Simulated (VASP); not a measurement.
PbCl: single point with RPBE

The system is PbCl.

```
CELL_PARAMETERS angstrom
0.00000 4.64753 0.00000
4.64753 0.00000 0.00000
2.32376 2.32376 -5.65723
ATOMIC_POSITIONS crystal
Pb 0.11900 0.11900 0.76200
Pb 0.88100 0.88100 0.23800
Cl 0.33560 0.33560 0.32880
Cl 0.66440 0.66440 0.67120
```

* Program: VASP 6.6.1
* Task: single point
* Functional: RPBE
* Potentials or basis: VASP PAW PBE potentials, release 64 (Pb_d, Cl)
* Cutoff: 500 eV
* k mesh: 4 × 4 × 4
* Occupations: fermi-dirac, width 0.0191 eV
* Spin: no spin polarisation
* Dipole correction: no
* Further INCAR settings: ALGO = Normal; EDIFF = 1e-06; NBANDS = 29

| Quantity | Value |
| --- | --- |
| Pressure | 10.3 GPa |
| Largest force | 1.855 eV/Å |
| Band gap on the k mesh | zero (bands 21 and 22 overlap by 1.07 eV) |

Forces in eV/Å, atoms in the order of the input:
```
Pb   0.000  0.000  0.399
Pb   0.000  0.000 -0.399
Cl   0.000  0.000  1.855
Cl   0.000  0.000 -1.855
```

Stress tensor (GPa, compression positive):
```
 2.74  0.00  0.00
 0.00  2.74  0.00
 0.00  0.00 25.35
```

Levels at points of the mesh, in eV from the Fermi level:
| k point | band 19 | band 20 | band 21 | band 22 | band 23 | band 24 |
| --- | --- | --- | --- | --- | --- | --- |
| (0.00, 0.00, 0.00) | -4.40 | -2.64 | 0.45 | 0.45 | 1.72 | 3.62 |
| (0.50, 0.00, 0.00) | -4.58 | -3.16 | -1.08 | 0.23 | 0.73 | 2.05 |
| (0.50, 0.50, 0.00) | -4.47 | -3.07 | -0.46 | 0.63 | 1.65 | 1.99 |
| (0.00, 0.00, 0.50) | -4.26 | -3.70 | 0.76 | 1.49 | 1.49 | 2.75 |

It took 48 s on 1 thread of Intel(R) Xeon(R) Processor (Emerald Rapids), with other jobs on the host, peak memory 0.24 GiB.

Caveat: the k points lie up to 0.37 Å⁻¹ apart, too coarse for converged energies and pressures of a metal; the PAW data sets were made with another functional, which shifts forces and pressure a little; spin-orbit coupling is left out, which moves the levels of the heavy elements.
